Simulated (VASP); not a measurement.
## CaB15N16 (a cell with a defect): electric field gradients with PBE

CaB15N16 (a cell with a defect):

```
B Ca N
1.0
    -3.62411    3.62411   -3.62411
     3.62411    3.62411    3.62411
     3.62411   -3.62411   -3.62411
B Ca N
15 1 16
Direct
  0.98766 0.98766 0.98924
  0.00158 0.25000 0.76234
  0.00158 0.51234 0.50000
  0.98766 0.73924 0.23766
  0.25000 0.00158 0.76234
  0.25000 0.51234 0.25158
  0.25000 0.75000 0.00000
  0.51234 0.00158 0.50000
  0.51234 0.25000 0.25158
  0.49842 0.49842 0.01076
  0.49842 0.76076 0.74842
  0.73924 0.98766 0.23766
  0.75000 0.25000 0.00000
  0.76076 0.49842 0.74842
  0.75000 0.75000 0.50000
  0.25000 0.25000 0.50000
  0.93595 0.93595 0.18595
  0.99533 0.25000 0.00700
  0.01167 0.50467 0.75467
  0.99533 0.75700 0.50000
  0.25000 0.99533 0.00700
  0.25000 0.25000 0.81405
  0.25000 0.56405 0.50000
  0.25000 0.75700 0.24533
  0.50467 0.01167 0.75467
  0.56405 0.25000 0.50000
  0.50467 0.50467 0.26167
  0.48833 0.74300 0.99300
  0.75700 0.99533 0.50000
  0.75700 0.25000 0.24533
  0.74300 0.48833 0.99300
  0.74300 0.74300 0.73833
```

```json
{"Program": "VASP 6.6.1", "Task": "electric field gradients", "Functional": "PBE", "Potentials or basis": "VASP PAW PBE potentials, release 64 (B, Ca_sv, N)", "Cutoff": "520 eV", "k mesh": "1 × 1 × 1, shifted", "Occupations": "gaussian, width 0.01 eV", "Spin": "collinear spin", "Fixed moment": "1 μB", "Dipole correction": "no", "Further INCAR settings": "LREAL = Auto; ALGO = Normal; EDIFF = 1e-08; NBANDS = 94"}
```

The pressure is 32.2 GPa. The largest force is 0.085 eV/Å, the net moment is 1.00 μB per cell and the site moments are B -0.00, +0.01 (each value once); Ca +0.10; N +0.12, +0.02 (each value once) μB. The largest electric field gradient by atom is B +5.4, -3.1 (each value once); Ca +0.0; N -49.1, -13.5 (each value once) V/Å². The valence electrons inside the program's atomic spheres are B 2.08, 2.18 (each value once); Ca 8.94; N 4.10, 3.98 (each value once).

Forces on the atoms (eV/Å):
```
B   -0.005  0.026  0.005
B    0.005 -0.005  0.026
B    0.005 -0.026  0.005
B   -0.005 -0.005 -0.026
B   -0.026 -0.005 -0.005
B   -0.026  0.005  0.005
B    0.000  0.000  0.000
B   -0.005 -0.026 -0.005
B   -0.005  0.005  0.026
B    0.005  0.026 -0.005
B    0.005  0.005 -0.026
B    0.026 -0.005  0.005
B    0.000  0.000  0.000
B    0.026  0.005 -0.005
B    0.000  0.000  0.000
Ca   0.000  0.000  0.000
N   -0.049 -0.049  0.049
N   -0.004  0.004 -0.013
N   -0.013 -0.004  0.004
N   -0.004  0.013 -0.004
N    0.013  0.004  0.004
N    0.049 -0.049 -0.049
N    0.049  0.049  0.049
N    0.013 -0.004 -0.004
N   -0.004 -0.004  0.013
N   -0.049  0.049 -0.049
N   -0.004 -0.013  0.004
N   -0.013  0.004 -0.004
N    0.004  0.013  0.004
N    0.004 -0.004 -0.013
N    0.004  0.004  0.013
N    0.004 -0.013 -0.004
```

Electric field gradients, principal values (V/Å²):
```
 atom   least  middle  greatest (by size)
  1 B  -0.509  -4.935               5.444
  2 B  -0.509  -4.935               5.444
  3 B  -0.509  -4.935               5.444
  4 B  -0.509  -4.935               5.444
  5 B  -0.509  -4.935               5.444
  6 B  -0.509  -4.935               5.444
  7 B   1.540   1.542              -3.082
  8 B  -0.509  -4.935               5.444
  9 B  -0.509  -4.935               5.444
 10 B  -0.509  -4.934               5.443
 11 B  -0.509  -4.934               5.443
 12 B  -0.509  -4.935               5.444
 13 B   1.540   1.542              -3.082
 14 B  -0.509  -4.934               5.443
 15 B   1.540   1.542              -3.082
16 Ca  -0.001  -0.001               0.002
 17 N  24.533  24.533             -49.065
 18 N   2.875  10.660             -13.534
 19 N   2.875  10.661             -13.536
 20 N   2.875  10.660             -13.534
 21 N   2.875  10.660             -13.534
 22 N  24.529  24.532             -49.061
 23 N  24.529  24.532             -49.061
 24 N   2.875  10.660             -13.534
 25 N   2.875  10.661             -13.536
 26 N  24.529  24.532             -49.061
 27 N   2.875  10.661             -13.536
 28 N   2.874  10.661             -13.535
 29 N   2.875  10.660             -13.534
 30 N   2.875  10.660             -13.534
 31 N   2.874  10.661             -13.535
 32 N   2.874  10.661             -13.535
```

It took 2.3 min on 1 thread of Intel(R) Xeon(R) Platinum 8488C (Sapphire Rapids), with other jobs on the host, peak memory 0.41 GiB.

Caveat: the k points lie up to 1.23 Å⁻¹ apart, too coarse for converged energies, forces and pressures; without QUAD_EFG the Cq values of the log hold for a quadrupole moment of 1 mb, not for the nuclei; the total moment is fixed, so each spin has its own Fermi level and the state may be an excited one.
